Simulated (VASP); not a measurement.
RbBr:

```xyz
2
Lattice="0.0000 3.4270 3.4270 3.4270 0.0000 3.4270 3.4270 3.4270 0.0000" Properties=species:S:1:pos:R:3 pbc="T T T"
Rb    0.0000    0.0000    0.0000
Br    3.4270    3.4270    3.4270
```

```yaml
Program: VASP 6.6.1
Task: relaxation of cell and atoms
Functional: PBE
Potentials_or_basis: VASP PAW PBE potentials, release 64 (Rb_sv, Br)
Cutoff: 600 eV
k_mesh: 5 × 5 × 5
Occupations: fermi-dirac, width 0.05 eV
Spin: non-collinear spin, zero start, spin-orbit coupling
Starting_moments: "[[0.0, 0.0, 0.0], [0.0, 0.0, 0.0]] μB"
```

At the start: pressure 1.0 GPa; volume 40.25 Å³/atom.

Question: Where does the relaxation end?

Answer: Over 3 steps the energy falls by 9.1 meV/atom and the volume is 43.53 Å³/atom (+8.2 %); space group Fm-3m (No. 225, to 0.1 Å) before and after; moment 0.00 μB per cell.

The path:
| step | energy change (eV) | largest force (eV/Å) | pressure (GPa) | volume (Å³) |
| --- | --- | --- | --- | --- |
| 1 | 0.0000 | 0.0000 | 1.03 | 80.50 |
| 2 | -0.0140 | 0.0000 | 0.46 | 83.56 |
| 3 | -0.0181 | 0.0000 | -0.06 | 87.06 |

Final structure:
```
CELL_PARAMETERS angstrom
0.00000 3.51774 3.51774
3.51774 0.00000 3.51774
3.51774 3.51774 0.00000
ATOMIC_POSITIONS crystal
Rb 0.00000 0.00000 0.00000
Br 0.50000 0.50000 0.50000
```

The PBE cell relaxation with spin-orbit coupling behind this (2 atoms in its input) needed 2.7 min on one MPI rank of Intel Xeon Platinum 8488C (Sapphire Rapids). The command was `mpirun -np 1 vasp_ncl > vasp.out`. The host was shared with other jobs.
